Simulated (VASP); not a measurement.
# BeZn14O16 (a cell with a defect) in VASP: further runs, part 3 of 3

VASP 6.6.1.

## 4. Single point, PBE

File INCAR:

```
SYSTEM = BeZn14O16
PREC = Accurate
ENCUT = 520
EDIFF = 1E-6
ISMEAR = -1
SIGMA = 0.01
LREAL = Auto
LASPH = .TRUE.
NELM = 120
ALGO = Normal
ISIF = 2
LWAVE = .FALSE.
LCHARG = .FALSE.
GGA = PE
NELECT = 268.0
NBANDS = 154
GGA_COMPAT = .FALSE.
```

File KPOINTS:

```
Automatic mesh
0
G
  1 1 1
  0 0 0
```

File POSCAR:

```
BeZn14O16
1.0
    6.5598299800      0.0000000000      0.0000000000
   -3.2799149900      5.6809794100      0.0000000000
    0.0000000000      0.0000000000     10.5880969600
Be Zn O
1 14 16
Direct
    0.7224894482      0.3055774145      0.4894757783
    0.1609334237      0.2827850418     -0.0068530729
    0.3594279432      0.1255200818      0.7006380871
    0.1630318809      0.2415414493      0.4678153231
    0.2476607079      0.5753939179      0.2365637573
    0.1738767128      0.8154780480      0.0072980065
    0.3286520205      0.6173481273      0.7384202307
    0.1716632930      0.7710696843      0.4863031591
    0.8504315035      0.6729769154      0.2433304124
    0.6914795679      0.3096804042     -0.0277066787
    0.8501310968      0.1158796666      0.7267928344
    0.7673994997      1.0015177999      0.1898491304
    0.6453268568      0.7809051362     -0.0090835965
    0.8245819743      0.6259484049      0.7483856665
    0.6680682131      0.7557573598      0.4737438672
    0.4197474001      0.1363430395      0.4836179740
   -0.0271443440      0.3174822279      0.1431307255
    0.3583408064      0.1532029844      0.9978497590
    0.1951974695      0.2929308276      0.6775579244
    0.3257057605      0.5934795317      0.4185670019
    0.1731060550      0.8140992365      0.1943945175
    0.3226985160      0.6346321188      0.9272397143
    0.1493650633      0.7810779937      0.6765196831
    0.8461660957      0.1763239976      0.5316193289
    0.8364443418      0.5440917449      0.4066722298
    0.8388944344      0.0975043140      0.9239290155
    0.6704403400      0.2844548243      0.7733712707
    0.8948591689      0.9485014134      0.3487610676
    0.5785125402      0.6657443597      0.1701880902
    0.8470789551      0.6607128330      0.9363242552
    0.6587166432      0.7638174137      0.6590957777
```

Potentials or basis: VASP PAW PBE potentials, release 64 (Be, Zn, O).

Command:

```sh
cat potpaw_PBE.64/Be/POTCAR potpaw_PBE.64/Zn/POTCAR potpaw_PBE.64/O/POTCAR > POTCAR
mpirun -np 1 vasp_gam > vasp.out
```

OUTCAR:

```text
SYSTEM = BeZn14O16
   PREC = Accurate
   ENCUT = 520
   EDIFF = 1E-6
   ISMEAR = -1
   LREAL = Auto
   LASPH = .TRUE.
   NELM = 120
   ISIF = 2
   GGA = PE
   NELECT = 268.0

 ion  position               nearest neighbor table
   1  0.722  0.306  0.489-  24 1.50  25 1.61  16 1.72
   2  0.161  0.283  0.993-  18 1.87  26 1.98  17 2.09  22 2.12
   3  0.359  0.126  0.701-  19 1.90  27 1.93  23 1.99  16 2.33   8 3.03
   4  0.163  0.242  0.468-  24 2.02  20 2.07  16 2.12  28 2.24  19 2.24
   5  0.248  0.575  0.237-  21 1.91  20 1.98  17 2.01  29 2.07   9 2.98
   6  0.174  0.815  0.007-  18 1.92  21 1.98  30 2.00  22 2.06
   7  0.329  0.617  0.738-  19 1.96  22 2.00  23 2.06  31 2.06
   8  0.172  0.771  0.486-  20 2.02  23 2.02  25 2.12  16 2.12   3 3.03
   9  0.850  0.673  0.243-  25 1.91  21 1.91  29 1.92  28 2.02  12 2.54  15 2.89   5 2.98
  10  0.691  0.310  0.972-  18 1.91  30 2.03  27 2.11  26 2.12  14 2.98
  11  0.850  0.116  0.727-  19 2.03  27 2.04  26 2.09  24 2.11  31 2.13
  12  0.767  0.002  0.190-  17 1.89  29 1.92  28 1.99  13 2.45   9 2.54
  13  0.645  0.781  0.991-  30 1.94  26 1.95  22 1.96  29 2.01  12 2.45
  14  0.825  0.626  0.748-  27 1.96  31 1.97  23 2.00  30 2.00  10 2.98
  15  0.668  0.756  0.474-  28 1.92  31 1.97  20 2.03  25 2.28  24 2.48   9 2.89
  16  0.420  0.136  0.484-   1 1.72   8 2.12   4 2.12   3 2.33
  17  0.973  0.317  0.143-  12 1.89   5 2.01   2 2.09
  18  0.358  0.153  0.998-   2 1.87  10 1.91   6 1.92
  19  0.195  0.293  0.678-   3 1.90   7 1.96  11 2.03   4 2.24
  20  0.326  0.593  0.419-   5 1.98   8 2.02  15 2.03   4 2.07
  21  0.173  0.814  0.194-   9 1.91   5 1.91   6 1.98
  22  0.323  0.635  0.927-  13 1.96   7 2.00   6 2.06   2 2.12
  23  0.149  0.781  0.677-   3 1.99  14 2.00   8 2.02   7 2.06
  24  0.846  0.176  0.532-   1 1.50   4 2.02  11 2.11  15 2.48
  25  0.836  0.544  0.407-   1 1.61   9 1.91   8 2.12  15 2.28
  26  0.839  0.098  0.924-  13 1.95   2 1.98  11 2.09  10 2.12
  27  0.670  0.284  0.773-   3 1.93  14 1.96  11 2.04  10 2.11
  28  0.895  0.949  0.349-  15 1.92  12 1.99   9 2.02   4 2.24
  29  0.579  0.666  0.170-   9 1.92  12 1.92  13 2.01   5 2.07
  30  0.847  0.661  0.936-  13 1.94  14 2.00   6 2.00  10 2.03
  31  0.659  0.764  0.659-  15 1.97  14 1.97   7 2.06  11 2.13

  LATTYP: Found a hexagonal cell.
 ALAT       =     6.5598299800
 C/A-ratio  =     1.6140810040

  Lattice vectors:

 A1 = (   6.5598299800,   0.0000000000,   0.0000000000)
 A2 = (  -3.2799149900,   5.6809794100,   0.0000000000)
 A3 = (   0.0000000000,   0.0000000000,  10.5880969600)

Analysis of symmetry for initial positions (statically):
=====================================================================
 Subroutine PRICEL returns:
 Original cell was already a primitive cell.

 Routine SETGRP: Setting up the symmetry group for a
 hexagonal supercell.

 Subroutine GETGRP returns: Found  1 space group operations
 (whereof  1 operations were pure point group operations)
 out of a pool of 24 trial point group operations.

The static configuration has the point symmetry C_1 .

Analysis of symmetry for dynamics (positions and initial velocities):
=====================================================================
 Subroutine PRICEL returns:
 Original cell was already a primitive cell.

 Routine SETGRP: Setting up the symmetry group for a
 hexagonal supercell.

 Subroutine GETGRP returns: Found  1 space group operations
 (whereof  1 operations were pure point group operations)
 out of a pool of 24 trial point group operations.

The dynamic configuration has the point symmetry C_1 .

 Subroutine INISYM returns: Found  1 space group operations
 (whereof  1 operations are pure point group operations),
 and found     1 'primitive' translations
[... 113 lines left out ...]
   total plane-waves  NPLWV = 200000
   dimension x,y,z NGX =    50 NGY =   50 NGZ =   80
   dimension x,y,z NGXF=   100 NGYF=  100 NGZF=  160
   ions per type =               1  14  16
   NGX,Y,Z   is equivalent  to a cutoff of  12.67, 12.67, 12.56 a.u.
   NGXF,Y,Z  is equivalent  to a cutoff of  25.34, 25.34, 25.12 a.u.
 SYSTEM =  BeZn14O16
   PREC   = accura    normal or accurate (medium, high low for compatibility)
   ISTART =      0    job   : 0-new  1-cont  2-samecut
   ICHARG =      2    charge: 1-file 2-atom 10-const
   ISPIN  =      1    spin polarized calculation?
   LNONCOLLINEAR =      F non collinear calculations
   LSORBIT =      F    spin-orbit coupling
   LASPH  =      T    aspherical Exc in radial PAW
   ENCUT  =  520.0 eV  38.22 Ry    6.18 a.u.  12.20 12.20 19.69*2*pi/ulx,y,z
   NELM   =    120;   NELMIN=  2; NELMDL= -5     # of ELM steps
   EDIFF  = 0.1E-05   stopping-criterion for ELM
   LREAL  =      T    real-space projection
   EDIFFG = 0.1E-04   stopping-criterion for IOM
   NSW    =      0    number of steps for IOM
   IBRION =     -1    ionic relax: 0-MD 1-quasi-New 2-CG
   NFREE  =      0    steps in history (QN), initial steepest desc. (CG)
   ISIF   =      2    stress and relaxation
   ISYM   =      2    0-nonsym 1-usesym 2-fastsym
   POTIM  = 0.5000    time-step for ionic-motion
   TEBEG  =    0.0;   TEEND  =   0.0 temperature during run
   PSTRESS=    0.0 pullay stress
   NELECT =     268.0000    total number of electrons
   NUPDOWN=      -1.0000    fix difference up-down
   EMIN   =  10.00;   EMAX   =-10.00  energy-range for DOS
   EFERMI =   0.00;   METHOD = LEGACY
   ISMEAR =    -1;   SIGMA  =   0.01  broadening in eV -4-tet -1-fermi 0-gaus
   EFERMI_NEDOS =   21; number of points for ismear=-14 and -15
   IALGO  =     38    algorithm
   IMIX   =      4    mixing-type and parameters
     AMIX     =   0.40;   BMIX     =  1.00
     AMIX_MAG =   1.60;   BMIX_MAG =  1.00
  volume/ion in A,a.u.               =      12.73        85.90
  Fermi-wavevector in a.u.,A,eV,Ry     =   1.439048  2.719406 28.175738  2.070858
  Thomas-Fermi vector in A             =   2.557947
   LORBIT       =      0    0 simple, 1 ext, 2 COOP (PROOUT), +10 PAW based schemes
   GGA     = PE    functional components
   LHFCALC =     F    Hartree Fock is set to
   AEXX    =    0.0000 exact exchange contribution
   IVDW    =     0    specifies the selected vdW correction
   LEPSILON=     F    determine dielectric tensor
   LRPA    =     F    only Hartree local field effects (RPA)
 non-spin polarized calculation
  energy-cutoff  :      520.00
  volume of cell :      394.58
 maximum number of plane-waves:      5306
 NGX is ok and might be reduce to    50
   NGX = 25   NGY = 25   NGZ = 39

 number of electron     268.0000026 magnetization

 Free energy of the ion-electron system (eV)
  ---------------------------------------------------
  ext. energy  EPLUGINS =         0.00000000
  ---------------------------------------------------
  free energy    TOTEN  =      -131.77496282 eV

  energy without entropy =     -131.77496282  energy(sigma->0) =     -131.77496282

 E-fermi :   1.2485     XC(G=0): -10.3610

 val. band max:        1.0551113985   @ k =   0.0000   0.0000   0.0000
 cond. band min:       1.4419471466   @ k =   0.0000   0.0000   0.0000
 fundamental gap:      0.3868357481
 Fermi energy:         1.2485497211

 k-point     1 :       0.0000    0.0000    0.0000
  band No.  band energies     occupation
      1     -17.5744      2.00000
      2     -16.9898      2.00000
      3     -16.7135      2.00000
      4     -16.5688      2.00000
      5     -16.4619      2.00000
      6     -16.4130      2.00000
[... 138 lines left out ...]
    145       6.7406      0.00000
    146       6.8335      0.00000
 [bands above 146 left out]

------------------------ aborting loop because EDIFF is reached ----------------------------------------

  FORCE on cell =-STRESS in cart. coord.  units (eV):
  Direction    XX          YY          ZZ          XY          YZ          ZX
  --------------------------------------------------------------------------------------
  -------------------------------------------------------------------------------------
  Total       16.0395930     17.4773128     17.7385293     -6.3706414     -1.2264700      0.5778668
  in kB       65.1283714     70.9661970     72.0268603    -25.8678321     -4.9800511      2.3464137
  external PRESSURE =      69.3738096 kB  Pullay stress =       0.0000000 kB

 VOLUME and BASIS-vectors are now :
 -----------------------------------------------------------------------------
  energy-cutoff  :      520.00
  volume of cell :      394.58
      direct lattice vectors                 reciprocal lattice vectors
     6.559829980  0.000000000  0.000000000     0.152442975  0.088012993  0.000000000
    -3.279914990  5.680979410  0.000000000     0.000000000  0.176025986  0.000000000
     0.000000000  0.000000000 10.588096960     0.000000000  0.000000000  0.094445678

 POSITION                                       TOTAL-FORCE (eV/Angst)
 -----------------------------------------------------------------------------------
      3.73714      1.73598      5.18262        -1.042817     -1.094064     -1.367879
      0.12819      1.60650     10.51554        -0.478003      0.596544      0.116066
      1.94609      0.71308      7.41842         0.393232      0.083915     -0.433982
      0.27723      1.37219      4.95327        -0.245218     -0.204731      0.299515
     -0.26263      3.26880      2.50476         0.167451     -0.254211      0.364042
     -1.53410      4.63271      0.07727         0.134809     -0.300174      0.135729
[... 23 lines left out ...]
      3.38961      3.75350      9.91389         0.709089     -0.384651      0.149054
      1.81581      4.33923      6.97857        -0.121127     -0.261775      0.686600
 -----------------------------------------------------------------------------------
    total drift:                                0.017118      0.003077      0.004315

  FREE ENERGIE OF THE ION-ELECTRON SYSTEM (eV)
  ---------------------------------------------------
  free  energy   TOTEN  =      -131.7749628214 eV

  energy  without entropy=     -131.7749628182  energy(sigma->0) =     -131.77496282
```

Wall time 2.6 min (1 thread of AMD EPYC 7R43 (Zen 3), shared host); peak memory 0.41 GiB.

Results:

```
Free energy   : -131.7750 eV
Largest force : 2.684 eV/Å
```

Forces on the atoms (eV/Å):
```
Be  -1.043 -1.094 -1.368
Zn  -0.478  0.597  0.116
Zn   0.393  0.084 -0.434
Zn  -0.245 -0.205  0.300
Zn   0.167 -0.254  0.364
Zn   0.135 -0.300  0.136
Zn   0.131 -0.049 -0.179
Zn   0.083  0.217 -0.456
Zn   1.024 -0.250  0.284
Zn   0.461 -0.163 -0.641
Zn  -0.304  0.171 -0.755
Zn   0.304  1.657  1.356
Zn  -0.121 -0.289 -0.883
Zn   0.078 -0.021 -0.212
Zn  -0.347  0.371  0.211
O   -0.349  0.378  0.764
O   -0.295 -0.018 -0.115
O    0.222  0.332  0.256
O   -0.008  0.140  0.588
O    0.137 -0.223 -0.061
O    0.328  0.196 -0.444
O   -0.361 -0.420 -0.457
O    0.349 -0.278 -0.140
O   -0.532  0.767  0.500
O    0.397 -1.348  2.287
O   -0.003 -0.222 -0.555
O   -0.226 -0.038 -0.146
O    0.239  1.388 -0.393
O   -0.724 -0.478 -0.759
O    0.709 -0.385  0.149
O   -0.121 -0.262  0.687
```

Caveat: the k points lie up to 1.11 Å⁻¹ apart; the cell carries a net charge on a neutralising background, which shifts energy and pressure; the cell is charged against a uniform background, so pressure and absolute levels hang on convention.
